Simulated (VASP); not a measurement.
A run of VASP 6.6.1 is set up as follows.

Contents of INCAR:

```
SYSTEM = Al3Si2I
PREC     = Accurate       ! precision mode
ENCUT    = 500            ! plane-wave cutoff, eV
EDIFF    = 1E-6           ! SCF threshold, eV
ISMEAR   = 0              ! smearing method
SIGMA    = 0.15           ! smearing width, eV
LREAL    = .False.        ! projectors in reciprocal space
LASPH    = .True.         ! aspherical terms in the spheres
NELM     = 120            ! most SCF steps
ALGO     = Normal         ! electronic algorithm
ISIF     = 2              ! what is computed and relaxed
LWAVE    = .False.        ! write WAVECAR
LCHARG   = .True.         ! write CHGCAR
GGA      = PE             ! functional
LELF     = .True.         ! ELF
LVHAR    = .True.       
NBANDS   = 21             ! bands
GGA_COMPAT= .False.
```

The input KPOINTS:

```
regular mesh
0
Gamma
  3 3 2
  0 0 0
```

POSCAR

```
Al3Si2I
1.0
    5.4916405480     -2.1393254028     -0.6430171783
    5.4916405480      2.1393254028     -0.6430171783
   -5.6998283693      0.0000000000      6.2354063130
Al Si I
3 2 1
Direct
    0.8531298787      0.8531298787      0.5326008383
    0.8545127063      0.8545127063      1.0078761802
    0.1581039676      0.1581039676      0.0724980631
    0.5282775124      0.5282775124      0.0900935586
    0.5293019901      0.5293019901      0.8026961707
    0.0766739149      0.0766739149      0.4942352191
```

Potentials or basis: VASP PAW PBE potentials, release 64 (Al, Si, I).

Run with:

```console
$ cat potpaw_PBE.64/Al/POTCAR potpaw_PBE.64/Si/POTCAR potpaw_PBE.64/I/POTCAR > POTCAR
$ mpirun -np 1 vasp_std > vasp.out
```

Estimate the band gap on the k mesh.

0.12 eV (least direct gap 0.31 eV).

Estimate the largest force.

0.080 eV/Å.

What does it give for the pressure?

0.1 GPa.

Forces on the atoms (eV/Å):
```
Al  -0.038  0.000  0.070
Al   0.003  0.000 -0.003
Al   0.004  0.000 -0.015
Si  -0.018  0.000 -0.011
Si   0.001  0.000 -0.018
I    0.048  0.000 -0.024
```

Caveat: the k points lie up to 0.57 Å⁻¹ apart; semilocal functionals underestimate gaps, and a narrow one can read as zero; spin-orbit coupling is left out, which moves the levels of the heavy elements. A k mesh can miss the band edges.

Timing: the PBE single point behind this (6 atoms in its input) took 65 s (wall time) on one MPI rank of Intel Xeon (Emerald Rapids). The host was shared with other jobs.
